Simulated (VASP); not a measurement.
**Ba4H5I4 (a cell with a defect): single point with PBEsol**

The system is Ba4H5I4 (a cell with a defect).

```
Ba H I
1.0
    -4.77581   -4.77581    0.00000
     4.77581   -4.77581    0.00000
     0.00000    0.00000    7.80023
Ba H I
4 5 4
Direct
  0.24491 0.77632 0.84622
  0.19148 0.24242 0.15011
  0.72075 0.27477 0.82526
  0.73012 0.73003 0.18419
  0.97767 0.51900 0.08042
  0.49314 0.43474 0.01911
  0.53144 0.96573 0.98835
  0.96618 0.97157 0.02620
  0.65351 0.96330 0.43988
  0.29344 0.21980 0.61992
  0.29214 0.76827 0.30786
  0.72639 0.76354 0.64608
  0.76089 0.20006 0.38654
```

| Item | Value |
| --- | --- |
| Program | VASP 6.6.1 |
| Task | single point |
| Functional | PBEsol |
| Potentials or basis | VASP PAW PBE potentials, release 64 (Ba_sv, H, I) |
| Cutoff | 400 eV |
| k mesh | 1 × 1 × 1 |
| Occupations | fermi-dirac, width 0.02 eV |
| Spin | no spin polarisation |

| Item | Value |
| --- | --- |
| Largest force | 1.250 eV/Å |

Forces on the atoms (eV/Å):
```
Ba  -0.230  0.455  0.011
Ba  -0.810 -0.627  0.403
Ba  -0.602  0.116  0.592
Ba  -0.173 -0.319 -0.811
H   -0.193  0.109 -0.828
H    0.497 -0.256  0.097
H    0.320 -0.078 -0.106
H    0.093 -0.122 -0.398
H    0.099 -0.467  0.353
I    0.468  0.234  0.476
I    0.674  0.703  0.784
I   -0.340  0.179  0.289
I    0.197  0.072 -0.861
```

Levels at points of the mesh, in eV from the Fermi level:
| k point | band 33 | band 34 | band 35 | band 36 | band 37 | band 38 | band 39 | band 40 |
| --- | --- | --- | --- | --- | --- | --- | --- | --- |
| (0.00, 0.00, 0.00) | -0.90 | -0.78 | -0.72 | -0.58 | 2.25 | 2.84 | 3.09 | 3.16 |

Run time: 27 s on 1 thread of Intel(R) Xeon(R) Platinum 8375C CPU @ 2.90GHz (Ice Lake) (shared host), peak memory 0.32 GiB.

Caveat: the k points lie up to 0.93 Å⁻¹ apart; the cell carries a net charge on a neutralising background, which shifts energy and pressure; the cell is charged against a uniform background, so pressure and absolute levels hang on convention; the atoms stand as in a frame of molecular dynamics; the PAW data sets were made with another functional, which shifts forces and pressure a little; spin-orbit coupling is left out, which moves the levels of the heavy elements.
